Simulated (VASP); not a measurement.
# KYSe2 (P1) in VASP: single point with PBE

Aim: the single point of KYSe2 with PBE.

Everything below comes from runs of VASP 6.6.1. Logs are shortened: lines on timing, memory, paths and dates and some standing lists are left out, and cuts for length are marked.

## 1. The cell of the first run

The typed cell holds 16 atoms: a = 8.718 Å, b = 8.718 Å, c = 5.922 Å, α = 90.00°, β = 90.00°, γ = 90.00°.

## 2. Single point, PBE

File INCAR:

```
SYSTEM = KYSe2
  ALGO = Normal
  EDIFF = 1E-6
  ENCUT = 520
  GGA = PE
  ISIF = 2
  ISMEAR = -1
  LASPH = .True.
  LCHARG = .True.
  LELF = .True.
  LREAL = Auto
  LVHAR = .True.
  LWAVE = .False.
  NBANDS = 78
  NELM = 100
  PREC = Accurate
  SIGMA = 0.02
```

File KPOINTS:

```
k-points
0
Gamma
  2 2 2
  0 0 0
```

File POSCAR:

```
KYSe2
1.0
    8.7182360000      0.0000000000      0.0000000000
    0.0000000000      8.7182360000      0.0000000000
    0.0000000000      0.0000000000      5.9217610000
K Se Y
4 8 4
Direct
    0.0052730851      0.0011865933     -0.0016793991
   -0.0121689755      0.5032780714     -0.0022415629
    0.4981558196     -0.0042172522      0.0053430052
    0.5051250046      0.5077628089      0.0094377331
   -0.0086564530     -0.0051231694      0.4889081137
    0.2548973210      0.2582166851      0.0200165120
    0.0065442138      0.5070978808      0.4990297650
    0.2504449295      0.7501290399      0.0065534560
    0.5086549619     -0.0017407191      0.5007275707
    0.7553677143      0.2496650699      0.0029242990
    0.5024772213      0.4985156401      0.5096923027
    0.7487388504      0.7515186558     -0.0082497419
    0.2468870996      0.2567868087      0.4982203774
    0.2410050611      0.7471447206      0.4841661121
    0.7480341207      0.2457110590      0.5008957639
    0.7545069897      0.7484689563      0.5015474282
```

Potentials or basis: VASP PAW PBE potentials, release 64 (K_sv, Se, Y_sv).

Started as:

```
> cat potpaw_PBE.64/K_sv/POTCAR potpaw_PBE.64/Se/POTCAR potpaw_PBE.64/Y_sv/POTCAR > POTCAR
> mpirun -np 1 vasp_std > vasp.out
```

OUTCAR:

```text
SYSTEM = KYSe2
   EDIFF = 1E-6
   ENCUT = 520
   GGA = PE
   ISIF = 2
   ISMEAR = -1
   LASPH = .True.
   LREAL = Auto
   NELM = 100
   PREC = Accurate

 ion  position               nearest neighbor table
   1  0.005  0.001  0.998-   5 2.91   5 3.02   8 3.06  10 3.07  12 3.12   6 3.13
   2  0.988  0.503  0.998-   7 2.96   7 2.97  10 3.00  12 3.01   8 3.14   6 3.16
   3  0.498  0.996  0.005-   9 2.94   9 2.99   8 3.04  12 3.05   6 3.12  10 3.15
   4  0.505  0.508  0.009-  11 2.96  11 2.96  12 3.01   8 3.07   6 3.08  10 3.13
   5  0.991  0.995  0.489-   1 2.91  16 2.98   1 3.02  15 3.05  14 3.07  13 3.19
   6  0.255  0.258  0.020-  13 2.83   4 3.08  13 3.09   3 3.12   1 3.13   2 3.16
   7  0.007  0.507  0.499-  14 2.93   2 2.96   2 2.97  13 3.03  16 3.04  15 3.21
   8  0.250  0.750  0.007-  14 2.83   3 3.04   1 3.06   4 3.07  14 3.09   2 3.14
   9  0.509  0.998  0.501-   3 2.94   3 2.99  15 3.00  16 3.06  14 3.20  13 3.21
  10  0.755  0.250  0.003-  15 2.95  15 2.97   2 3.00   1 3.07   4 3.13   3 3.15
  11  0.502  0.499  0.510-   4 2.96   4 2.96  13 3.07  15 3.07  16 3.09  14 3.15
  12  0.749  0.752  0.992-  16 2.90   2 3.01   4 3.01  16 3.02   3 3.05   1 3.12
  13  0.247  0.257  0.498-   6 2.83   7 3.03  11 3.07   6 3.09   5 3.19   9 3.21  14 4.28  15 4.35

  14  0.241  0.747  0.484-   8 2.83   7 2.93   5 3.07   8 3.09  11 3.15   9 3.20  16 4.24  13 4.28

  15  0.748  0.246  0.501-  10 2.95  10 2.97   9 3.00   5 3.05  11 3.07   7 3.21  16 4.34  13 4.35

  16  0.755  0.748  0.502-  12 2.90   5 2.98  12 3.02   7 3.04   9 3.06  11 3.09  14 4.24  15 4.34

  LATTYP: Found a simple tetragonal cell.
 ALAT       =     8.7182360000
 C/A-ratio  =     0.6792384377

  Lattice vectors:

 A1 = (   8.7182360000,   0.0000000000,   0.0000000000)
 A2 = (   0.0000000000,   8.7182360000,   0.0000000000)
 A3 = (   0.0000000000,   0.0000000000,   5.9217610000)

Analysis of symmetry for initial positions (statically):
=====================================================================
 Subroutine PRICEL returns:
 Original cell was already a primitive cell.

 Routine SETGRP: Setting up the symmetry group for a
 simple tetragonal supercell.

 Subroutine GETGRP returns: Found  1 space group operations
 (whereof  1 operations were pure point group operations)
 out of a pool of 16 trial point group operations.

The static configuration has the point symmetry C_1 .

Analysis of symmetry for dynamics (positions and initial velocities):
=====================================================================
 Subroutine PRICEL returns:
 Original cell was already a primitive cell.

 Routine SETGRP: Setting up the symmetry group for a
 simple tetragonal supercell.

 Subroutine GETGRP returns: Found  1 space group operations
 (whereof  1 operations were pure point group operations)
 out of a pool of 16 trial point group operations.

The dynamic configuration has the point symmetry C_1 .

 Subroutine INISYM returns: Found  1 space group operations
 (whereof  1 operations are pure point group operations),
 and found     1 'primitive' translations

----------------------------------------------------------------------------------------

                                     Primitive cell

  volume of cell :     450.0991

  direct lattice vectors                    reciprocal lattice vectors
     8.718236000  0.000000000  0.000000000     0.114702103  0.000000000  0.000000000
     0.000000000  8.718236000  0.000000000     0.000000000  0.114702103  0.000000000
     0.000000000  0.000000000  5.921761000     0.000000000  0.000000000  0.168868686

  length of vectors
     8.718236000  8.718236000  5.921761000     0.114702103  0.114702103  0.168868686

  position of ions in fractional coordinates (direct lattice)
     0.005273085  0.001186593  0.998320601
     0.987831024  0.503278071  0.997758437
     0.498155820  0.995782748  0.005343005
     0.505125005  0.507762809  0.009437733
     0.991343547  0.994876831  0.488908114
     0.254897321  0.258216685  0.020016512
[... 8 lines left out ...]
     0.748034121  0.245711059  0.500895764
     0.754506990  0.748468956  0.501547428

  ion indices of the primitive-cell ions
   primitive index   ion index
                 1           1
                 2           2
                 3           3
                 4           4
                 5           5
                 6           6
[... 8 lines left out ...]
                15          15
                16          16

----------------------------------------------------------------------------------------

 KPOINTS: k-points

Automatic generation of k-mesh.
 Grid dimensions read from file:
 generate k-points for:    2    2    2

 Generating k-lattice:

  Cartesian coordinates                     Fractional coordinates (reciprocal lattice)
     0.057351051  0.000000000  0.000000000     0.500000000  0.000000000  0.000000000
     0.000000000  0.057351051  0.000000000     0.000000000  0.500000000  0.000000000
     0.000000000  0.000000000  0.084434343     0.000000000  0.000000000  0.500000000

  Length of vectors
     0.057351051  0.057351051  0.084434343

  Shift w.r.t. Gamma in fractional coordinates (k-lattice)
     0.000000000  0.000000000  0.000000000

 Subroutine IBZKPT returns following result:
 ===========================================

 Found      8 irreducible k-points:

 Following reciprocal coordinates:
            Coordinates               Weight
  0.000000  0.000000  0.000000      1.000000
  0.500000  0.000000  0.000000      1.000000
  0.000000  0.500000  0.000000      1.000000
  0.500000  0.500000  0.000000      1.000000
  0.000000  0.000000  0.500000      1.000000
  0.500000  0.000000  0.500000      1.000000
  0.000000  0.500000  0.500000      1.000000
  0.500000  0.500000  0.500000      1.000000
   k-points           NKPTS =      8   k-points in BZ     NKDIM =      8   number of bands    NBANDS=     78
   number of dos      NEDOS =    301   number of ions     NIONS =     16
   total plane-waves  NPLWV = 235200
   dimension x,y,z NGX =    70 NGY =   70 NGZ =   48
   dimension x,y,z NGXF=   140 NGYF=  140 NGZF=   96
   ions per type =               4   8   4
   NGX,Y,Z   is equivalent  to a cutoff of  13.35, 13.35, 13.48 a.u.
   NGXF,Y,Z  is equivalent  to a cutoff of  26.70, 26.70, 26.95 a.u.
 SYSTEM =  KYSe2
   PREC   = accura    normal or accurate (medium, high low for compatibility)
   ISTART =      0    job   : 0-new  1-cont  2-samecut
   ICHARG =      2    charge: 1-file 2-atom 10-const
   ISPIN  =      1    spin polarized calculation?
   LNONCOLLINEAR =      F non collinear calculations
   LSORBIT =      F    spin-orbit coupling
   LASPH  =      T    aspherical Exc in radial PAW
   ENCUT  =  520.0 eV  38.22 Ry    6.18 a.u.  16.21 16.21 11.01*2*pi/ulx,y,z
   NELM   =    100;   NELMIN=  2; NELMDL= -5     # of ELM steps
   EDIFF  = 0.1E-05   stopping-criterion for ELM
   LREAL  =      T    real-space projection
   EDIFFG = 0.1E-04   stopping-criterion for IOM
   NSW    =      0    number of steps for IOM
   IBRION =     -1    ionic relax: 0-MD 1-quasi-New 2-CG
   NFREE  =      0    steps in history (QN), initial steepest desc. (CG)
   ISIF   =      2    stress and relaxation
   ISYM   =      2    0-nonsym 1-usesym 2-fastsym
   POTIM  = 0.5000    time-step for ionic-motion
   TEBEG  =    0.0;   TEEND  =   0.0 temperature during run
   PSTRESS=    0.0 pullay stress
   NELECT =     128.0000    total number of electrons
   NUPDOWN=      -1.0000    fix difference up-down
   EMIN   =  10.00;   EMAX   =-10.00  energy-range for DOS
   EFERMI =   0.00;   METHOD = LEGACY
   ISMEAR =    -1;   SIGMA  =   0.02  broadening in eV -4-tet -1-fermi 0-gaus
   EFERMI_NEDOS =   21; number of points for ismear=-14 and -15
   IALGO  =     38    algorithm
   IMIX   =      4    mixing-type and parameters
     AMIX     =   0.40;   BMIX     =  1.00
     AMIX_MAG =   1.60;   BMIX_MAG =  1.00
  volume/ion in A,a.u.               =      28.13       189.84
  Fermi-wavevector in a.u.,A,eV,Ry     =   1.076570  2.034422 15.769181  1.159002
  Thomas-Fermi vector in A             =   2.212458
   LORBIT       =      0    0 simple, 1 ext, 2 COOP (PROOUT), +10 PAW based schemes
   GGA     = PE    functional components
   LHFCALC =     F    Hartree Fock is set to
   AEXX    =    0.0000 exact exchange contribution
   IVDW    =     0    specifies the selected vdW correction
   LEPSILON=     F    determine dielectric tensor
   LRPA    =     F    only Hartree local field effects (RPA)
 non-spin polarized calculation
  energy-cutoff  :      520.00
  volume of cell :      450.10
 maximum number of plane-waves:     12134
 NGX is ok and might be reduce to    70
   NGX = 33   NGY = 33   NGZ = 23

 number of electron     127.9999999 magnetization

 Free energy of the ion-electron system (eV)
  ---------------------------------------------------
  ext. energy  EPLUGINS =         0.00000000
  ---------------------------------------------------
  free energy    TOTEN  =       -80.55074349 eV

  energy without entropy =      -80.55000520  energy(sigma->0) =      -80.55037435

 E-fermi :   2.1743     XC(G=0):  -8.9627

 val. band max:        2.0754312331   @ k =   0.0000   0.0000   0.0000
 cond. band min:       2.2620008187   @ k =   0.0000   0.0000   0.0000
 fundamental gap:      0.1865695856
 Fermi energy:         2.1742514820

 k-point     1 :       0.0000    0.0000    0.0000
  band No.  band energies     occupation
      1     -41.6833      2.00000
      2     -41.5798      2.00000
      3     -41.5487      2.00000
      4     -41.4858      2.00000
      5     -26.3719      2.00000
      6     -26.3640      2.00000
[... 68 lines left out ...]
     75       4.6467      0.00000
     76       4.6606      0.00000

 k-point     2 :       0.5000    0.0000    0.0000
  band No.  band energies     occupation
      1     -41.6833      2.00000
      2     -41.5799      2.00000
      3     -41.5486      2.00000
      4     -41.4858      2.00000
      5     -26.3718      2.00000
      6     -26.3639      2.00000
[... 68 lines left out ...]
     75       4.8734      0.00000
     76       4.9061      0.00000

 k-point     3 :       0.0000    0.5000    0.0000
  band No.  band energies     occupation
      1     -41.6833      2.00000
      2     -41.5798      2.00000
      3     -41.5487      2.00000
      4     -41.4858      2.00000
      5     -26.3708      2.00000
      6     -26.3652      2.00000
[... 68 lines left out ...]
     75       4.8766      0.00000
     76       4.9144      0.00000

 k-point     4 :       0.5000    0.5000    0.0000
  band No.  band energies     occupation
      1     -41.6833      2.00000
      2     -41.5798      2.00000
      3     -41.5487      2.00000
      4     -41.4858      2.00000
      5     -26.3707      2.00000
      6     -26.3651      2.00000
[... 68 lines left out ...]
     75       4.3999      0.00000
     76       4.4615      0.00000

 k-point     5 :       0.0000    0.0000    0.5000
  band No.  band energies     occupation
      1     -41.6833      2.00000
      2     -41.5798      2.00000
      3     -41.5487      2.00000
      4     -41.4858      2.00000
      5     -26.3715      2.00000
      6     -26.3635      2.00000
[... 68 lines left out ...]
     75       5.1882      0.00000
     76       5.2697      0.00000

 k-point     6 :       0.5000    0.0000    0.5000
  band No.  band energies     occupation
      1     -41.6833      2.00000
      2     -41.5798      2.00000
      3     -41.5486      2.00000
      4     -41.4858      2.00000
      5     -26.3714      2.00000
      6     -26.3635      2.00000
[... 68 lines left out ...]
     75       5.1370      0.00000
     76       5.1661      0.00000

 k-point     7 :       0.0000    0.5000    0.5000
  band No.  band energies     occupation
      1     -41.6833      2.00000
      2     -41.5798      2.00000
      3     -41.5487      2.00000
      4     -41.4858      2.00000
      5     -26.3703      2.00000
      6     -26.3647      2.00000
[... 68 lines left out ...]
     75       5.1589      0.00000
     76       5.1689      0.00000

 k-point     8 :       0.5000    0.5000    0.5000
  band No.  band energies     occupation
      1     -41.6833      2.00000
      2     -41.5798      2.00000
      3     -41.5486      2.00000
      4     -41.4858      2.00000
      5     -26.3702      2.00000
      6     -26.3646      2.00000
[... 68 lines left out ...]
     75       4.8963      0.00000
     76       4.9290      0.00000
 [bands above 76 left out]

------------------------ aborting loop because EDIFF is reached ----------------------------------------

  FORCE on cell =-STRESS in cart. coord.  units (eV):
  Direction    XX          YY          ZZ          XY          YZ          ZX
  --------------------------------------------------------------------------------------
  -------------------------------------------------------------------------------------
  Total       -0.7359486     -0.6794829      0.7433842      0.2343561     -0.0665553     -0.0272465
  in kB       -2.6196901     -2.4186945      2.6461583      0.8342164     -0.2369108     -0.0969869
  external PRESSURE =      -0.7974088 kB  Pullay stress =       0.0000000 kB

 VOLUME and BASIS-vectors are now :
 -----------------------------------------------------------------------------
  energy-cutoff  :      520.00
  volume of cell :      450.10
      direct lattice vectors                 reciprocal lattice vectors
     8.718236000  0.000000000  0.000000000     0.114702103  0.000000000  0.000000000
     0.000000000  8.718236000  0.000000000     0.000000000  0.114702103  0.000000000
     0.000000000  0.000000000  5.921761000     0.000000000  0.000000000  0.168868686

 POSITION                                       TOTAL-FORCE (eV/Angst)
 -----------------------------------------------------------------------------------
      0.04597      0.01035      5.91182        -0.025598      0.049644     -0.309464
      8.61214      4.38770      5.90849         0.364957     -0.057925      0.051236
      4.34304      8.68147      0.03164         0.018634      0.209301     -0.193840
      4.40380      4.42680      0.05589        -0.063471     -0.203024     -0.061969
      8.64277      8.67357      2.89520         0.216036      0.078147      0.421534
      2.22226      2.25119      0.11853        -0.144839     -0.100457      0.020559
[... 8 lines left out ...]
      6.52154      2.14217      2.96618        -0.325690     -0.187747     -0.033679
      6.57797      6.52533      2.97004        -0.220830      0.182984      0.096207
 -----------------------------------------------------------------------------------
    total drift:                               -0.015620      0.020443     -0.024062

  FREE ENERGIE OF THE ION-ELECTRON SYSTEM (eV)
  ---------------------------------------------------
  free  energy   TOTEN  =       -80.5507434932 eV

  energy  without entropy=      -80.5500051983  energy(sigma->0) =      -80.55037435
```

It took 18 min on 1 thread of Intel Xeon 8259CL, shared host; peak memory 0.64 GiB.

Results:

| Quantity | Value |
| --- | --- |
| Free energy | -80.5507 eV |
| Pressure | -0.1 GPa |
| Largest force | 0.480 eV/Å |
| Band gap on the k mesh | 0.19 eV |

Forces on the atoms (eV/Å):
```
K   -0.026  0.050 -0.309
K    0.365 -0.058  0.051
K    0.019  0.209 -0.194
K   -0.063 -0.203 -0.062
Se   0.216  0.078  0.422
Se  -0.145 -0.100  0.021
Se   0.023 -0.151  0.009
Se  -0.063 -0.040  0.123
Se  -0.063  0.138  0.172
Se  -0.138 -0.031  0.005
Se  -0.083 -0.107 -0.054
Se   0.100  0.150  0.003
Y    0.236  0.031 -0.184
Y    0.169  0.038 -0.065
Y   -0.326 -0.188 -0.034
Y   -0.221  0.183  0.096
```

Stress tensor (GPa, compression positive):
```
-0.26  0.08 -0.01
 0.08 -0.24 -0.02
-0.01 -0.02  0.26
```

Caveat: the k points lie up to 0.53 Å⁻¹ apart; the atoms stand as in a frame of molecular dynamics.
